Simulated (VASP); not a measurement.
Set up this calculation in VASP 6.6.1, as the native input.

* Task: relaxation of cell and atoms
* Functional: PBEsol
* Potentials or basis: VASP PAW PBE potentials, release 64 (Co)
* Cutoff: 600 eV
* k mesh: 21 × 21 × 10
* Occupations: gaussian, width 0.1 eV
* Spin: collinear spin, ferromagnetic start
* Starting moments: [1.86, 1.86] μB
* Dipole correction: no
* Further INCAR settings: ALGO = Normal; EDIFF = 1e-07; IBRION = 2; EDIFFG = -0.005; NSW = 70; ISIF = 3

The structure of Co lies in POSCAR:

```
Co
1.0
    2.4937685660      0.0000000000      0.0000000000
   -1.2468842830      2.1596669293      0.0000000000
    0.0000000000      0.0000000000      4.0330681433
Co
2
Direct
    0.3333333333      0.6666666667      0.2500000000
    0.6666666667      0.3333333333      0.7500000000
```

These files were run (other wordings do the same):

INCAR

```
SYSTEM = Co
PREC = Accurate
ENCUT = 600
EDIFF = 1E-7
ISMEAR = 0
SIGMA = 0.1
LREAL = .FALSE.
LASPH = .TRUE.
NELM = 150
ALGO = Normal
ISIF = 3
LWAVE = .FALSE.
LCHARG = .FALSE.
ISPIN = 2
MAGMOM = 1.86 1.86
LORBIT = 11
LMAXMIX = 4
GGA = PS
IBRION = 2
NSW = 70
EDIFFG = -0.005
```

KPOINTS

```
regular mesh
0
G
  21 21 10
  0 0 0
```

Potentials or basis: VASP PAW PBE potentials, release 64 (Co).

Command:

```console
$ cat potpaw_PBE.64/Co/POTCAR > POTCAR
$ mpirun -np 1 vasp_std > vasp.out
```

It gave:

The relaxed volume is 10.32 Å³/atom and the relaxed cell is a = 2.453 Å, b = 2.453 Å, c = 3.961 Å, α = 90.00°, β = 90.00°, γ = 120.00°. The space group after relaxing (to 0.1 Å) is P6_3/mmc (No. 194). The energy gained by relaxing is 19.5 meV/atom, the ionic steps are 7 and the pressure after relaxing is 0.0 GPa. The net moment is 3.11 μB per cell, the site moments are Co +1.56 μB and the valence electrons inside the program's atomic spheres are Co 8.37.

Caveat: the PAW data sets were made with another functional, which shifts forces and pressure a little.

It took 10 min on 1 thread of Intel(R) Xeon(R) Platinum 8488C (Sapphire Rapids), with other jobs on the host, peak memory 0.3 GiB.
